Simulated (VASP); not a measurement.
# Ti2TeP2 (P-3m1) in VASP: single point with PBE

Aim: the single point of Ti2TeP2 with PBE.

Program: VASP 6.6.1. These are calculated values, not measurements. Logs are shortened: lines on timing, memory, paths and dates and some standing lists are left out, and cuts for length are marked.

## 1. The cell of the first run

The structure is trigonal, space group P-3m1 (No. 164). The conventional cell has a = 4.180 Å, b = 4.180 Å, c = 6.920 Å, α = 90.00°, β = 90.00°, γ = 120.00°. Within 3.2 Å of Ti (site symmetry 3m) lie 4 P at 2.43 to 2.46 Å and 3 Te at 3.18 Å. Te (site symmetry -3m) has 6 Ti at 3.18 Å and 6 P at 3.40 Å and 6 Te at 4.18 Å within 4.2 Å. Within 3.4 Å of P (site symmetry 3m) lie 4 Ti at 2.43 to 2.46 Å and 3 P at 3.22 Å and 3 Te at 3.40 Å.

The cell was generated, and may not be a known phase.

## 2. Single point, PBE

Input file INCAR:

```
SYSTEM = Ti2TeP2
PREC     = Accurate       ! precision mode
ENCUT    = 500            ! plane-wave cutoff, eV
EDIFF    = 1E-6           ! SCF threshold, eV
ISMEAR   = 0              ! smearing method
SIGMA    = 0.2            ! smearing width, eV
LREAL    = .False.        ! projectors in reciprocal space
LASPH    = .True.         ! aspherical terms in the spheres
NELM     = 120            ! most SCF steps
ALGO     = Normal         ! electronic algorithm
ISIF     = 2              ! what is computed and relaxed
LWAVE    = .False.        ! write WAVECAR
LCHARG   = .True.         ! write CHGCAR
GGA      = PE             ! functional
LELF     = .True.         ! ELF
LVHAR    = .True.       
NBANDS   = 28             ! bands
GGA_COMPAT= .False.
```

Input file KPOINTS:

```
Automatic mesh
0
Gamma
  4 4 2
  0 0 0
```

Input file POSCAR:

```
Ti2TeP2
1.0
    4.1804864868     -0.0000000027      0.0000000000
   -2.0902432410      3.6204074991      0.0000000000
    0.0000000000      0.0000000000      6.9195727013
Ti Te P
2 1 2
Direct
    0.3333333333      0.6666666667      0.7009353828
    0.6666666667      0.3333333333      0.2990646172
    0.0000000000      0.0000000000      0.0000000000
    0.3333333333      0.6666666667      0.3455562699
    0.6666666667      0.3333333333      0.6544437301
```

Potentials or basis: VASP PAW PBE potentials, release 64 (Ti_sv, Te, P).

Launch:

```bash
$ cat potpaw_PBE.64/Ti_sv/POTCAR potpaw_PBE.64/Te/POTCAR potpaw_PBE.64/P/POTCAR > POTCAR
$ mpirun -np 1 vasp_std > vasp.out
```

OUTCAR:

```text
SYSTEM = Ti2TeP2
   PREC = Accurate
   ENCUT = 500
   EDIFF = 1E-6
   ISMEAR = 0
   LREAL = .False.
   LASPH = .True.
   NELM = 120
   ISIF = 2
   GGA = PE

 ion  position               nearest neighbor table
   1  0.333  0.667  0.701-   5 2.43   5 2.43   5 2.43   4 2.46   3 3.18   3 3.18   3 3.18
   2  0.667  0.333  0.299-   4 2.43   4 2.43   4 2.43   5 2.46   3 3.18   3 3.18   3 3.18
   3  0.000  0.000  0.000-   1 3.18   2 3.18   1 3.18   2 3.18   2 3.18   1 3.18
   4  0.333  0.667  0.346-   2 2.43   2 2.43   2 2.43   1 2.46
   5  0.667  0.333  0.654-   1 2.43   1 2.43   1 2.43   2 2.46

  LATTYP: Found a hexagonal cell.
 ALAT       =     4.1804864868
 C/A-ratio  =     1.6552075274

  Lattice vectors:

 A1 = (   4.1804864868,  -0.0000000027,   0.0000000000)
 A2 = (  -2.0902432410,   3.6204074991,   0.0000000000)
 A3 = (   0.0000000000,   0.0000000000,   6.9195727013)

Analysis of symmetry for initial positions (statically):
=====================================================================
 Subroutine PRICEL returns:
 Original cell was already a primitive cell.

 Routine SETGRP: Setting up the symmetry group for a
 hexagonal supercell.

 Subroutine GETGRP returns: Found 12 space group operations
 (whereof 12 operations were pure point group operations)
 out of a pool of 24 trial point group operations.

The static configuration has the point symmetry D_3d.

Analysis of symmetry for dynamics (positions and initial velocities):
=====================================================================
 Subroutine PRICEL returns:
 Original cell was already a primitive cell.

 Routine SETGRP: Setting up the symmetry group for a
 hexagonal supercell.

 Subroutine GETGRP returns: Found 12 space group operations
 (whereof 12 operations were pure point group operations)
 out of a pool of 24 trial point group operations.

The dynamic configuration has the point symmetry D_3d.

 Subroutine INISYM returns: Found 12 space group operations
 (whereof 12 operations are pure point group operations),
 and found     1 'primitive' translations

----------------------------------------------------------------------------------------

                                     Primitive cell

  volume of cell :     104.7282
[... 74 lines left out ...]
   LSORBIT =      F    spin-orbit coupling
   LASPH  =      T    aspherical Exc in radial PAW
   ENCUT  =  500.0 eV  36.75 Ry    6.06 a.u.   7.62  7.62 12.62*2*pi/ulx,y,z
   NELM   =    120;   NELMIN=  2; NELMDL= -5     # of ELM steps
   EDIFF  = 0.1E-05   stopping-criterion for ELM
   LREAL  =      F    real-space projection
   EDIFFG = 0.1E-04   stopping-criterion for IOM
   NSW    =      0    number of steps for IOM
   IBRION =     -1    ionic relax: 0-MD 1-quasi-New 2-CG
   NFREE  =      0    steps in history (QN), initial steepest desc. (CG)
   ISIF   =      2    stress and relaxation
   ISYM   =      2    0-nonsym 1-usesym 2-fastsym
   POTIM  = 0.5000    time-step for ionic-motion
   TEBEG  =    0.0;   TEEND  =   0.0 temperature during run
   PSTRESS=    0.0 pullay stress
   NELECT =      40.0000    total number of electrons
   NUPDOWN=      -1.0000    fix difference up-down
   EMIN   =  10.00;   EMAX   =-10.00  energy-range for DOS
   EFERMI =   0.00;   METHOD = LEGACY
   ISMEAR =     0;   SIGMA  =   0.20  broadening in eV -4-tet -1-fermi 0-gaus
   EFERMI_NEDOS =   21; number of points for ismear=-14 and -15
   IALGO  =     38    algorithm
   IMIX   =      4    mixing-type and parameters
     AMIX     =   0.40;   BMIX     =  1.00
     AMIX_MAG =   1.60;   BMIX_MAG =  1.00
  volume/ion in A,a.u.               =      20.95       141.35
  Fermi-wavevector in a.u.,A,eV,Ry     =   1.187792  2.244601 19.195770  1.410849
  Thomas-Fermi vector in A             =   2.323935
   LORBIT       =      0    0 simple, 1 ext, 2 COOP (PROOUT), +10 PAW based schemes
   GGA     = PE    functional components
   LHFCALC =     F    Hartree Fock is set to
   AEXX    =    0.0000 exact exchange contribution
   IVDW    =     0    specifies the selected vdW correction
   LEPSILON=     F    determine dielectric tensor
   LRPA    =     F    only Hartree local field effects (RPA)
 non-spin polarized calculation
 Gauss-broadening in eV      SIGMA  =   0.20
  energy-cutoff  :      500.00
  volume of cell :      104.73
 maximum number of plane-waves:      2695
   NGX = 15   NGY = 15   NGZ = 25

 number of electron      40.0000012 magnetization

 Free energy of the ion-electron system (eV)
  ---------------------------------------------------
  ext. energy  EPLUGINS =         0.00000000
  ---------------------------------------------------
  free energy    TOTEN  =       -32.26149050 eV

  energy without entropy =      -32.21573598  energy(sigma->0) =      -32.23861324

 E-fermi :   6.8800     XC(G=0): -10.2213

 val. band max:        6.7408031080   @ k =   0.2500  -0.0000   0.5000
 cond. band min:       6.9677945524   @ k =   0.2500   0.2500   0.0000
 fundamental gap:      0.2269914444
 Fermi energy:         6.8799720958

 k-point     1 :       0.0000    0.0000    0.0000
  band No.  band energies     occupation
      1     -50.3617      2.00000
      2     -50.3582      2.00000
      3     -26.6537      2.00000
      4     -26.6307      2.00000
      5     -26.6307      2.00000
      6     -26.6212      2.00000
[... 237 lines left out ...]
     27       9.1394      0.00000
     28       9.8451      0.00000

------------------------ aborting loop because EDIFF is reached ----------------------------------------

  FORCE on cell =-STRESS in cart. coord.  units (eV):
  Direction    XX          YY          ZZ          XY          YZ          ZX
  --------------------------------------------------------------------------------------
  -------------------------------------------------------------------------------------
  Total       -0.1970144     -0.1970144      0.2146561     -0.0000000      0.0000000     -0.0000000
  in kB       -3.0140122     -3.0140122      3.2839031     -0.0000000      0.0000000     -0.0000000
  external PRESSURE =      -0.9147071 kB  Pullay stress =       0.0000000 kB

 VOLUME and BASIS-vectors are now :
 -----------------------------------------------------------------------------
  energy-cutoff  :      500.00
  volume of cell :      104.73
      direct lattice vectors                 reciprocal lattice vectors
     4.180486487 -0.000000003  0.000000000     0.239206610  0.138106000  0.000000000
    -2.090243241  3.620407499  0.000000000     0.000000000  0.276212001  0.000000000
     0.000000000  0.000000000  6.919572701     0.000000000  0.000000000  0.144517594

 POSITION                                       TOTAL-FORCE (eV/Angst)
 -----------------------------------------------------------------------------------
      0.00000      2.41360      4.85017         0.000000     -0.000000      0.057875
      2.09024      1.20680      2.06940        -0.000000      0.000000     -0.057875
      0.00000      0.00000      0.00000        -0.000000      0.000000      0.000000
      0.00000      2.41360      2.39110        -0.000000     -0.000000     -0.004339
      2.09024      1.20680      4.52847         0.000000      0.000000      0.004339
 -----------------------------------------------------------------------------------
    total drift:                               -0.000000      0.000000     -0.000000

  FREE ENERGIE OF THE ION-ELECTRON SYSTEM (eV)
  ---------------------------------------------------
  free  energy   TOTEN  =       -32.2614904958 eV

  energy  without entropy=      -32.2157359831  energy(sigma->0) =      -32.23861324
```

OSZICAR:

```text
N       E                     dE             d eps       ncg     rms          rms(c)
DAV:   1     0.403177679229E+03    0.40318E+03   -0.18590E+04   448   0.141E+03
DAV:   2     0.152693076641E+02   -0.38791E+03   -0.37913E+03   448   0.413E+02
DAV:   3    -0.335326418503E+02   -0.48802E+02   -0.47460E+02   724   0.125E+02
DAV:   4    -0.384209396199E+02   -0.48883E+01   -0.48553E+01   696   0.341E+01
DAV:   5    -0.386508784537E+02   -0.22994E+00   -0.22984E+00   652   0.609E+00    0.176E+01
DAV:   6    -0.348843728093E+02    0.37665E+01   -0.75517E+01   604   0.504E+01    0.146E+01
DAV:   7    -0.325967866940E+02    0.22876E+01   -0.32664E+01   616   0.350E+01    0.701E+00
DAV:   8    -0.322629304546E+02    0.33386E+00   -0.16598E+00   592   0.848E+00    0.347E+00
DAV:   9    -0.322604462381E+02    0.24842E-02   -0.33368E-01   624   0.281E+00    0.206E+00
DAV:  10    -0.322617919528E+02   -0.13457E-02   -0.61258E-02   616   0.167E+00    0.406E-01
DAV:  11    -0.322614148822E+02    0.37707E-03   -0.56993E-03   660   0.459E-01    0.279E-01
DAV:  12    -0.322617045310E+02   -0.28965E-03   -0.40372E-03   608   0.434E-01    0.169E-01
DAV:  13    -0.322614880686E+02    0.21646E-03   -0.81577E-04   628   0.199E-01    0.465E-02
DAV:  14    -0.322614900117E+02   -0.19432E-05   -0.44742E-05   624   0.351E-02    0.168E-02
DAV:  15    -0.322614901564E+02   -0.14466E-06   -0.13838E-05   556   0.209E-02    0.431E-03
DAV:  16    -0.322614904958E+02   -0.33940E-06   -0.10608E-06   356   0.648E-03
   1 F= -.32261490E+02 E0= -.32238613E+02  d E =-.457545E-01
```

It took 35 s on 1 thread of Intel Xeon 8481C, shared host; peak memory 0.21 GiB.

Results:

* Free energy: -32.2615 eV
* Pressure: -0.1 GPa
* Largest force: 0.058 eV/Å
* Band gap on the k mesh: zero (bands 20 and 21 overlap by 0.19 eV)

Forces on the atoms (eV/Å):
```
Ti   0.000  0.000  0.058
Ti   0.000  0.000 -0.058
Te   0.000  0.000  0.000
P    0.000  0.000 -0.004
P    0.000  0.000  0.004
```

Caveat: the k points lie up to 0.45 Å⁻¹ apart; spin-orbit coupling is left out, which moves the levels of the heavy elements.

The gap in the log of VASP goes by the Fermi energy; the results here count the filled bands.